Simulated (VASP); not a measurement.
# Hf3ZrS8 (C2/m) in VASP: single point with PBE

Aim: the single point of Hf3ZrS8 with PBE.

Everything below comes from runs of VASP 6.6.1. Logs are shortened: lines on timing, memory, paths and dates and some standing lists are left out, and cuts for length are marked.

## (1) The cell of the first run

Symmetry: C2/m, No. 12, monoclinic system. The conventional cell has a = 12.679 Å, b = 7.320 Å, c = 9.312 Å, α = 90.00°, β = 132.91°, γ = 90.00°. Zr (site symmetry 2/m) has 6 S at 2.57 Å within 3.4 Å. Within 3.4 Å of Hf (site symmetry 2/m) lie 6 S at 2.56 Å. Hf (site symmetry -1) has 6 S at 2.56 Å within 3.4 Å. S (site symmetry m) has 3 Hf at 2.56 Å within 3.4 Å. Within 3.4 Å of S (site symmetry m) lie 2 Hf at 2.56 Å and 1 Zr at 2.57 Å. Within 3.4 Å of S (site symmetry 1) lie 2 Hf at 2.56 Å and 1 Zr at 2.57 Å.

## (2) Single point, PBE

Input file INCAR:

```
SYSTEM = Hf3ZrS8
  ALGO = Normal
  EDIFF = 1E-6
  ENCUT = 500
  GGA = PE
  GGA_COMPAT = .False.
  ISIF = 2
  ISMEAR = 0
  KPAR = 4
  LASPH = .True.
  LCHARG = .True.
  LREAL = .False.
  LVHAR = .True.
  LWAVE = .False.
  NBANDS = 57
  NELM = 120
  PREC = Accurate
  SIGMA = 0.02
```

Input file KPOINTS:

```
k-points
0
Gamma
  6 6 6
  0 0 0
```

Input file POSCAR:

```
Hf3ZrS8
1.0
    6.3396290625     -3.6601889192     -0.0000646285
    6.3396290625      3.6601889192     -0.0000646285
   -6.3395812472      0.0000000000      6.8205825108
Zr Hf S
1 3 8
Direct
    0.0000000000      0.0000000000      0.0000000000
    0.5000000000      0.5000000000      0.0000000000
    0.5000000000      0.0000000000      0.0000000000
    0.0000000000      0.5000000000      0.0000000000
    0.5607410842      0.5607410842      0.7881506117
    0.0616447339      0.0616447339      0.7877163709
    0.0616438101      0.5582813458      0.7877122134
    0.5582813458      0.0616438101      0.7877122134
    0.9383561899      0.4417186542      0.2122877866
    0.4417186542      0.9383561899      0.2122877866
    0.4392589158      0.4392589158      0.2118493883
    0.9383552661      0.9383552661      0.2122836291
```

Potentials or basis: VASP PAW PBE potentials, release 64 (Zr_sv, Hf_pv, S).

Started as:

```
$ cat potpaw_PBE.64/Zr_sv/POTCAR potpaw_PBE.64/Hf_pv/POTCAR potpaw_PBE.64/S/POTCAR > POTCAR
$ mpirun -np 4 vasp_std > vasp.out
```

OUTCAR:

```text
SYSTEM = Hf3ZrS8
   EDIFF = 1E-6
   ENCUT = 500
   GGA = PE
   ISIF = 2
   ISMEAR = 0
   LASPH = .True.
   LREAL = .False.
   NELM = 120
   PREC = Accurate

 ion  position               nearest neighbor table
   1  0.000  0.000  0.000-   6 2.57  12 2.57   8 2.57   9 2.57  10 2.57   7 2.57   3 3.66   4 3.66
                             4 3.66   3 3.66   2 3.66   2 3.66
   2  0.500  0.500  0.000-   7 2.56   8 2.56   9 2.56  10 2.56   5 2.56  11 2.56   3 3.66   4 3.66
                             3 3.66   4 3.66   1 3.66   1 3.66
   3  0.500  0.000  0.000-   6 2.56  12 2.56  10 2.56   8 2.56  11 2.56   5 2.56   1 3.66   2 3.66
                             2 3.66   1 3.66   4 3.66   4 3.66
   4  0.000  0.500  0.000-   6 2.56  12 2.56   9 2.56   7 2.56  11 2.56   5 2.56   1 3.66   2 3.66
                             1 3.66   2 3.66   3 3.66   3 3.66
   5  0.561  0.561  0.788-   2 2.56   3 2.56   4 2.56
   6  0.062  0.062  0.788-   3 2.56   4 2.56   1 2.57
   7  0.062  0.558  0.788-   2 2.56   4 2.56   1 2.57
   8  0.558  0.062  0.788-   2 2.56   3 2.56   1 2.57
   9  0.938  0.442  0.212-   2 2.56   4 2.56   1 2.57
  10  0.442  0.938  0.212-   2 2.56   3 2.56   1 2.57
  11  0.439  0.439  0.212-   2 2.56   3 2.56   4 2.56
  12  0.938  0.938  0.212-   3 2.56   4 2.56   1 2.57

  LATTYP: Found a face centered orthorhombic cell.
 ALAT       =     7.3203778384
 B/A-ratio  =     1.7320496845
 C/A-ratio  =     1.8634332907

  Lattice vectors:

 A1 = (   6.3396768778,   0.0000000000,   6.8204532538)
 A2 = (   0.0000478153,  -3.6601889192,   6.8205178823)
 A3 = (   6.3396290625,  -3.6601889192,  -0.0000646285)

Analysis of symmetry for initial positions (statically):
=====================================================================
 Subroutine PRICEL returns:
 Original cell was already a primitive cell.

 Routine SETGRP: Setting up the symmetry group for a
 face centered orthorhombic supercell.

 Subroutine GETGRP returns: Found  4 space group operations
 (whereof  4 operations were pure point group operations)
 out of a pool of  8 trial point group operations.

The static configuration has the point symmetry C_2h.

Analysis of symmetry for dynamics (positions and initial velocities):
=====================================================================
 Subroutine PRICEL returns:
 Original cell was already a primitive cell.

 Routine SETGRP: Setting up the symmetry group for a
 face centered orthorhombic supercell.

 Subroutine GETGRP returns: Found  4 space group operations
 (whereof  4 operations were pure point group operations)
 out of a pool of  8 trial point group operations.

The dynamic configuration has the point symmetry C_2h.

 Subroutine INISYM returns: Found  4 space group operations
 (whereof  4 operations are pure point group operations),
 and found     1 'primitive' translations

----------------------------------------------------------------------------------------

                                     Primitive cell

  volume of cell :     316.5299

  direct lattice vectors                    reciprocal lattice vectors
     6.339629063 -3.660188919 -0.000064628     0.078869715 -0.136604971  0.073307663
     6.339629063  3.660188919 -0.000064628     0.078869715  0.136604971  0.073307663
    -6.339581247  0.000000000  6.820582511     0.000001495  0.000000000  0.146616433

  length of vectors
     7.320374279  7.320374279  9.311854605     0.173940690  0.173940690  0.146616433

  position of ions in fractional coordinates (direct lattice)
     0.000000000  0.000000000  0.000000000
     0.500000000  0.500000000  0.000000000
     0.500000000  1.000000000  0.000000000
     1.000000000  0.500000000  0.000000000
     0.560741084  0.560741084  0.788150612
     0.061644734  0.061644734  0.787716371
     0.061643810  0.558281346  0.787712213
     0.558281346  0.061643810  0.787712213
     0.938356190  0.441718654  0.212287787
     0.441718654  0.938356190  0.212287787
     0.439258916  0.439258916  0.211849388
     0.938355266  0.938355266  0.212283629

  ion indices of the primitive-cell ions
   primitive index   ion index
                 1           1
                 2           2
                 3           3
                 4           4
                 5           5
                 6           6
                 7           7
                 8           8
                 9           9
                10          10
                11          11
                12          12

----------------------------------------------------------------------------------------

 KPOINTS: k-points

Automatic generation of k-mesh.
 Grid dimensions read from file:
 generate k-points for:    6    6    6

 Generating k-lattice:

  Cartesian coordinates                     Fractional coordinates (reciprocal lattice)
     0.013144953 -0.022767495  0.012217944     0.166666667 -0.000000000 -0.000000000
     0.013144953  0.022767495  0.012217944    -0.000000000  0.166666667 -0.000000000
     0.000000249  0.000000000  0.024436072     0.000000000  0.000000000  0.166666667

  Length of vectors
     0.028990115  0.028990115  0.024436072

  Shift w.r.t. Gamma in fractional coordinates (k-lattice)
     0.000000000  0.000000000  0.000000000

 Subroutine IBZKPT returns following result:
 ===========================================

 Found     68 irreducible k-points:

 Following reciprocal coordinates:
            Coordinates               Weight
  0.000000  0.000000  0.000000      1.000000
  0.166667 -0.000000  0.000000      4.000000
 -0.000000  0.166667 -0.166667      4.000000
  0.333333 -0.000000  0.000000      4.000000
 -0.000000  0.333333 -0.333333      4.000000
  0.500000  0.000000  0.000000      2.000000
[... 16 lines left out ...]
  0.000000  0.000000  0.166667      2.000000
  0.166667  0.000000  0.166667      4.000000
 [... further k-points ...]
   k-points           NKPTS =     68   k-points in BZ     NKDIM =     68   number of bands    NBANDS=     57
   number of dos      NEDOS =    301   number of ions     NIONS =     12
   total plane-waves  NPLWV = 204120
   dimension x,y,z NGX =    54 NGY =   54 NGZ =   70
   dimension x,y,z NGXF=   108 NGYF=  108 NGZF=  140
   ions per type =               1   3   8
   NGX,Y,Z   is equivalent  to a cutoff of  12.26, 12.26, 12.50 a.u.
   NGXF,Y,Z  is equivalent  to a cutoff of  24.53, 24.53, 24.99 a.u.
 SYSTEM =  Hf3ZrS8
   PREC   = accura    normal or accurate (medium, high low for compatibility)
   ISTART =      0    job   : 0-new  1-cont  2-samecut
   ICHARG =      2    charge: 1-file 2-atom 10-const
   ISPIN  =      1    spin polarized calculation?
   LNONCOLLINEAR =      F non collinear calculations
   LSORBIT =      F    spin-orbit coupling
   LASPH  =      T    aspherical Exc in radial PAW
   ENCUT  =  500.0 eV  36.75 Ry    6.06 a.u.  13.35 13.35 16.98*2*pi/ulx,y,z
   NELM   =    120;   NELMIN=  2; NELMDL= -5     # of ELM steps
   EDIFF  = 0.1E-05   stopping-criterion for ELM
   LREAL  =      F    real-space projection
   EDIFFG = 0.1E-04   stopping-criterion for IOM
   NSW    =      0    number of steps for IOM
   IBRION =     -1    ionic relax: 0-MD 1-quasi-New 2-CG
   NFREE  =      0    steps in history (QN), initial steepest desc. (CG)
   ISIF   =      2    stress and relaxation
   ISYM   =      2    0-nonsym 1-usesym 2-fastsym
   POTIM  = 0.5000    time-step for ionic-motion
   TEBEG  =    0.0;   TEEND  =   0.0 temperature during run
   PSTRESS=    0.0 pullay stress
   NELECT =      90.0000    total number of electrons
   NUPDOWN=      -1.0000    fix difference up-down
   EMIN   =  10.00;   EMAX   =-10.00  energy-range for DOS
   EFERMI =   0.00;   METHOD = LEGACY
   ISMEAR =     0;   SIGMA  =   0.02  broadening in eV -4-tet -1-fermi 0-gaus
   EFERMI_NEDOS =   21; number of points for ismear=-14 and -15
   IALGO  =     38    algorithm
   IMIX   =      4    mixing-type and parameters
     AMIX     =   0.40;   BMIX     =  1.00
     AMIX_MAG =   1.60;   BMIX_MAG =  1.00
  volume/ion in A,a.u.               =      26.38       178.00
  Fermi-wavevector in a.u.,A,eV,Ry     =   1.076508  2.034306 15.767389  1.158870
  Thomas-Fermi vector in A             =   2.212395
   LORBIT       =      0    0 simple, 1 ext, 2 COOP (PROOUT), +10 PAW based schemes
   GGA     = PE    functional components
   LHFCALC =     F    Hartree Fock is set to
   AEXX    =    0.0000 exact exchange contribution
   IVDW    =     0    specifies the selected vdW correction
   LEPSILON=     F    determine dielectric tensor
   LRPA    =     F    only Hartree local field effects (RPA)
 non-spin polarized calculation
 Gauss-broadening in eV      SIGMA  =   0.02
  energy-cutoff  :      500.00
  volume of cell :      316.53
 maximum number of plane-waves:      8075
 NGX is ok and might be reduce to    54

 number of electron      90.0000000 magnetization

 Free energy of the ion-electron system (eV)
  ---------------------------------------------------
  ext. energy  EPLUGINS =         0.00000000
  ---------------------------------------------------
  free energy    TOTEN  =       -90.23141435 eV

  energy without entropy =      -90.23141435  energy(sigma->0) =      -90.23141435

 E-fermi :   2.2180     XC(G=0):  -8.6364

 val. band max:        2.0137988351   @ k =   0.0000   0.0000   0.0000
 cond. band min:       3.2064347184   @ k =   0.0000   0.0000   0.0000
 fundamental gap:      1.1926358833
 Fermi energy:         2.2180410325

 k-point     1 :       0.0000    0.0000    0.0000
  band No.  band energies     occupation
      1     -46.9248      2.00000
      2     -28.7184      2.00000
      3     -28.6668      2.00000
      4     -28.6668      2.00000
      5     -28.6437      2.00000
      6     -28.6185      2.00000
[... 1429 lines left out ...]
     56       6.0672      0.00000
     57       6.1063      0.00000

 [... further k-points ...]

------------------------ aborting loop because EDIFF is reached ----------------------------------------

  FORCE on cell =-STRESS in cart. coord.  units (eV):
  Direction    XX          YY          ZZ          XY          YZ          ZX
  --------------------------------------------------------------------------------------
  -------------------------------------------------------------------------------------
  Total       -0.8535702     -0.8539682     -0.6420346      0.0000000      0.0000000     -0.0002640
  in kB       -4.3205110     -4.3225254     -3.2497828      0.0000000      0.0000000     -0.0013363
  external PRESSURE =      -3.9642731 kB  Pullay stress =       0.0000000 kB

 VOLUME and BASIS-vectors are now :
 -----------------------------------------------------------------------------
  energy-cutoff  :      500.00
  volume of cell :      316.53
      direct lattice vectors                 reciprocal lattice vectors
     6.339629063 -3.660188919 -0.000064628     0.078869715 -0.136604971  0.073307663
     6.339629063  3.660188919 -0.000064628     0.078869715  0.136604971  0.073307663
    -6.339581247  0.000000000  6.820582511     0.000001495  0.000000000  0.146616433

 POSITION                                       TOTAL-FORCE (eV/Angst)
 -----------------------------------------------------------------------------------
      0.00000      0.00000      0.00000         0.000000      0.000000      0.000000
      6.33963      0.00000     -0.00006         0.000000      0.000000      0.000000
      3.16981     -1.83009     -0.00003         0.000000      0.000000      0.000000
      3.16981      1.83009     -0.00003         0.000000      0.000000      0.000000
      2.11324      0.00000      5.37557        -0.000110      0.000000      0.067298
     -4.21218      0.00000      5.37268         0.034193      0.000000      0.043871
     -1.06367      1.81779      5.37262        -0.017151     -0.029560      0.043856
     -1.06367     -1.81779      5.37262        -0.017151      0.029560      0.043856
      7.40335     -1.81779      1.44784         0.017151      0.029560     -0.043856
      7.40335      1.81779      1.44784         0.017151     -0.029560     -0.043856
      4.22644      0.00000      1.44488         0.000110      0.000000     -0.067298
     10.55186      0.00000      1.44778        -0.034193      0.000000     -0.043871
 -----------------------------------------------------------------------------------
    total drift:                               -0.000000     -0.000000      0.000000

  FREE ENERGIE OF THE ION-ELECTRON SYSTEM (eV)
  ---------------------------------------------------
  free  energy   TOTEN  =       -90.2314143451 eV

  energy  without entropy=      -90.2314143451  energy(sigma->0) =      -90.23141435
```

It took 13 min on 4 MPI ranks of Oxide Virtual Turin-like, shared host; peak memory 1.1 GiB.

Results:

* Free energy: -90.2314 eV
* Pressure: -0.4 GPa
* Largest force: 0.067 eV/Å
* Band gap on the k mesh: 1.19 eV

Forces on the atoms (eV/Å):
```
Zr   0.000  0.000  0.000
Hf   0.000  0.000  0.000
Hf   0.000  0.000  0.000
Hf   0.000  0.000  0.000
S    0.000  0.000  0.067
S    0.034  0.000  0.044
S   -0.017 -0.030  0.044
S   -0.017  0.030  0.044
S    0.017  0.030 -0.044
S    0.017 -0.030 -0.044
S    0.000  0.000 -0.067
S   -0.034  0.000 -0.044
```

Levels at points of the mesh, in eV from the valence-band top:
```
           k point  band 41  band 42  band 43  band 44  band 45  band 46  band 47  band 48  band 49  band 50
(0.00, 0.00, 0.00)    -0.99    -0.97    -0.45     0.00     0.00     1.19     1.22     1.32     1.98     1.98
(0.50, 0.00, 0.00)    -1.11    -0.87    -0.84    -0.42    -0.40     1.54     1.70     2.39     2.65     2.76
(0.00, 0.50, 0.50)    -1.11    -0.90    -0.87    -0.56    -0.54     1.59     1.76     2.38     2.65     2.76
(0.50, 0.50, 0.00)    -1.10    -0.88    -0.85    -0.60    -0.57     1.54     1.70     2.38     2.65     2.82
(0.00, 0.00, 0.50)    -1.06    -1.01    -0.99    -0.02    -0.02     1.20     1.28     1.34     1.98     1.98
(0.50, 0.50, 0.50)    -1.11    -0.88    -0.86    -0.39    -0.38     1.59     1.76     2.39     2.67     2.69
```

Caveat: spin-orbit coupling is left out, which moves the levels of the heavy elements; this functional lacks dispersion, which binds layers or chains, so the pressure and a relaxed spacing across them are unreliable. A k mesh can miss the band edges.
